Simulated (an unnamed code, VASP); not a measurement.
## Two plane-wave programs on Ag2Rh

```xyz
6
Lattice="2.8110 0.0000 0.0000 -1.4055 2.4344 0.0000 0.0000 0.0000 14.3718" Properties=species:S:1:pos:R:3 pbc="T T T"
Ag    0.0000    1.6229    8.4219
Ag    1.4055    0.8115    1.2360
Ag    0.0000    1.6229   13.1358
Ag    1.4055    0.8115    5.9499
Rh    0.0000    1.6229    3.5929
Rh    1.4055    0.8115   10.7788
```

Alike in both runs: functional PBE; k mesh 18 × 18 × 4; occupations gaussian, width 0.1 eV; no spin polarisation.

The unnamed code relaxed the structure, and its values are those at the end. VASP's run is a single point on that final structure, the one shown.

```csv
,VASP,unnamed code
version,VASP 6.6.1,unnamed code
potentials or method,"VASP PAW PBE potentials, release 64 (Ag, Rh_pv)","scalar-relativistic, plane waves, PAW"
plane-wave cutoff (eV),520,420
valence electrons in the cell,74,110
```

|  | VASP | unnamed code | unnamed code less VASP |
| --- | --- | --- | --- |
| gap on the k mesh at the Fermi level (eV) | none | none | - |
| pressure (GPa) | -0.2 | 0.0 | +0.17 |

A gap of «none» marks a metal or a gap that the smearing closes. VASP's potentials hold 74 valence electrons a cell and the unnamed code's 110, so a difference there can come from the potentials and not from the codes.

Run times:

|  | unnamed code | VASP |
| --- | --- | --- |
| wall time | 180 s | not given |
| run on | 1 thread | 1 core |
| processor | Arm Neoverse V2 | Intel Xeon Platinum 8259CL (Skylake/Cascade Lake) |
| launch command | `dft run input.yaml --threads 1 --pin off --max-ram 2560MiB --backend cpu --events-out ev --progress --plain --runs-dir out` | `mpirun -np 1 vasp_std > vasp.out` |

Each run was timed once on a shared host, so it is rough. The unnamed code's time covers its whole relaxation, of 5 steps. The unnamed code was a development build. These times show the scale of the cost.
